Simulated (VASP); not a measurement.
Wanted: the native input for a VASP 6.6.1 run.

```
Task                   : single point
Functional             : r2SCAN
Potentials or basis    : VASP PAW PBE potentials, release 64 (Ni, O, S)
Cutoff                 : 520 eV
k mesh                 : 12 × 12 × 1
Occupations            : fermi-dirac, width 0.02 eV
Spin                   : no spin polarisation
Dipole correction      : yes
Further INCAR settings : ALGO = Normal; EDIFF = 1e-06; NBANDS = 18
```

The system is NiSO, a slab with vacuum.

```
Ni O S
1.0
     3.04822    0.00000    0.00000
    -1.52411    2.63983    0.00000
     0.00000    0.00000   28.72924
Ni O S
1 1 1
Direct
  0.00000 0.00000 0.31747
  0.33333 0.66667 0.34839
  0.66667 0.33333 0.27395
```

These files were run (other wordings do the same):

POSCAR

```
NiSO
1.0
    3.0482173009      0.0000000000      0.0000000000
   -1.5241086505      2.6398336188      0.0000000000
    0.0000000000      0.0000000000     28.7292417592
Ni O S
1 1 1
Direct
    0.0000000000      0.0000000000      0.3174683173
    0.3333333333      0.6666666667      0.3483859045
    0.6666666667      0.3333333333      0.2739547793
```

INCAR.step1

```
SYSTEM = NiSO
PREC     = Accurate       ! precision mode
ENCUT    = 520            ! plane-wave cutoff, eV
ISMEAR   = -1             ! smearing method
SIGMA    = 0.02           ! smearing width, eV
LREAL    = .False.        ! projectors in reciprocal space
LASPH    = .True.         ! aspherical terms in the spheres
NELM     = 80             ! most SCF steps
LDIPOL   = .True.       
IDIPOL   = 3            
DIPOL    = 0.5 0.5 0.313
NBANDS   = 18             ! bands
GGA      = PE             ! functional
ALGO     = Normal         ! electronic algorithm
EDIFF    = 1E-4           ! SCF threshold, eV
LWAVE    = .True.         ! write WAVECAR
LCHARG   = .False.        ! write CHGCAR
```

INCAR.step2

```
SYSTEM = NiSO
PREC     = Accurate       ! precision mode
ENCUT    = 520            ! plane-wave cutoff, eV
EDIFF    = 1E-6           ! SCF threshold, eV
ISMEAR   = -1             ! smearing method
SIGMA    = 0.02           ! smearing width, eV
LREAL    = .False.        ! projectors in reciprocal space
LASPH    = .True.         ! aspherical terms in the spheres
NELM     = 80             ! most SCF steps
ALGO     = Normal         ! electronic algorithm
ISIF     = 2              ! what is computed and relaxed
LWAVE    = .False.        ! write WAVECAR
LCHARG   = .False.        ! write CHGCAR
LDIPOL   = .True.       
IDIPOL   = 3            
DIPOL    = 0.5 0.5 0.313
METAGGA  = R2SCAN         ! meta-GGA
LMIXTAU  = .True.       
NBANDS   = 18             ! bands
ISTART   = 1
```

KPOINTS

```
regular mesh
0
Gamma
  12 12 1
  0 0 0
```

Potentials or basis: VASP PAW PBE potentials, release 64 (Ni, O, S).

Command:

```console
$ cat potpaw_PBE.64/Ni/POTCAR potpaw_PBE.64/O/POTCAR potpaw_PBE.64/S/POTCAR > POTCAR
$ cp INCAR.step1 INCAR
$ mpirun -np 1 vasp_std > vasp.out
$ cp INCAR.step2 INCAR
$ mpirun -np 1 vasp_std > vasp.out
```

It gave:

| Property | Result |
| --- | --- |
| Largest force | 0.039 eV/Å |
| Band gap on the k mesh | 0.52 eV (least direct gap 1.15 eV) |

Caveat: the PAW data sets were made with another functional, which shifts forces and pressure a little; the run has no spin polarisation.

Run time: 3.6 min on 1 thread of Intel(R) Xeon(R) 6975P-C (Granite Rapids), on a shared host, peak memory 0.43 GiB.
